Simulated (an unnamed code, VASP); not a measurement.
## TlH2 in VASP and in the unnamed code

File INCAR:

```
  PREC = Accurate
  ENCUT = 600
  EDIFF = 1E-7
  ISMEAR = 0
  SIGMA = 0.1
  LREAL = False
  LASPH = True
  NELM = 60
  ALGO = Fast
  ISIF = 3
  LWAVE = False
  LCHARG = False
  GGA = PE
  IBRION = 2
  NSW = 90
  EDIFFG = -0.04
```

File KPOINTS:

```
Automatic mesh
0
Gamma
  6 6 4
```

File POSCAR:

```
TlH2
1.0
    3.3868184179      0.0000000000      0.0000000000
    0.0000000000      3.3868184179      0.0000000000
    0.0000000000      0.0000000000      7.1076769293
Tl H
2 4
Direct
    0.5000000000      0.0000000000      0.2800000000
    0.0000000000      0.5000000000      0.7200000000
    0.0000000000      0.0000000000      0.0000000000
    0.5000000000      0.5000000000      0.0000000000
    0.5000000000      0.0000000000      0.6400000000
    0.0000000000      0.5000000000      0.3600000000
```

Input for the unnamed code:

```yaml
crystal:
  lattice:
    - [3.3868184179, 0.0, 0.0]
    - [0.0, 3.3868184179, 0.0]
    - [0.0, 0.0, 7.1076769293]
  atoms:
    - { symbol: Tl, position: [0.5, 0.0, 0.28] }
    - { symbol: Tl, position: [0.0, 0.5, 0.72] }
    - { symbol: H, position: [0.0, 0.0, 0.0] }
    - { symbol: H, position: [0.5, 0.5, 0.0] }
    - { symbol: H, position: [0.5, 0.0, 0.64] }
    - { symbol: H, position: [0.0, 0.5, 0.36] }
basis:
  ecutwfc: 420
kpoints:
  mp_grid: { grid: [6, 6, 4] }
hamiltonian:
  xc: pbe
scf:
  occupations: { method: gaussian, width: 0.1 }
  lower_state_search: "off"
output:
  forces: true
  stress: true
  eigenvalues: true
relax:
  adjacent_minimum: "off"
  f_tol: 0.04
  max_steps: 70
  cell: { stress_tol: 0.4 }
```

Alike in both runs: task relaxation of cell and atoms; functional PBE; k mesh 6 × 6 × 4; occupations gaussian, width 0.1 eV; no spin polarisation.

```csv
,VASP,unnamed code
version,VASP 6.6.1,unnamed code
potentials or method,"VASP PAW PBE potentials, release 64 (Tl_d, H)","scalar-relativistic, plane waves, PAW"
plane-wave cutoff (eV),600,420
valence electrons in the cell,30,30
```

```csv
,VASP,unnamed code,unnamed code less VASP
"gap on the k mesh at the Fermi level, each at its own relaxed structure (eV)",none,none,-
relaxed volume (Å³/atom),13.69,13.59,-0.099
relaxed length of the cell vector where the two differ most in proportion (Å),5.546,5.587,+0.0413
```

A gap of «none» marks a metal or a gap that the smearing closes.

Neither program's run includes spin-orbit coupling.

Run times:

|  | VASP | unnamed code |
| --- | --- | --- |
| wall time | not given | 29 s |
| run on | 1 core | 1 thread |
| processor | virtual AMD Turin | Arm Neoverse V2 |
| launch command | `mpirun -np 1 vasp_std > vasp.out` | `dft run input.yaml --threads 1 --pin off --max-ram 2560MiB --backend cpu --events-out ev --progress --plain --runs-dir out` |

Each time is that of a single run on a host shared with other jobs, which can slow it. The unnamed code's time covers its whole relaxation, of 10 steps. The unnamed code was a development build.
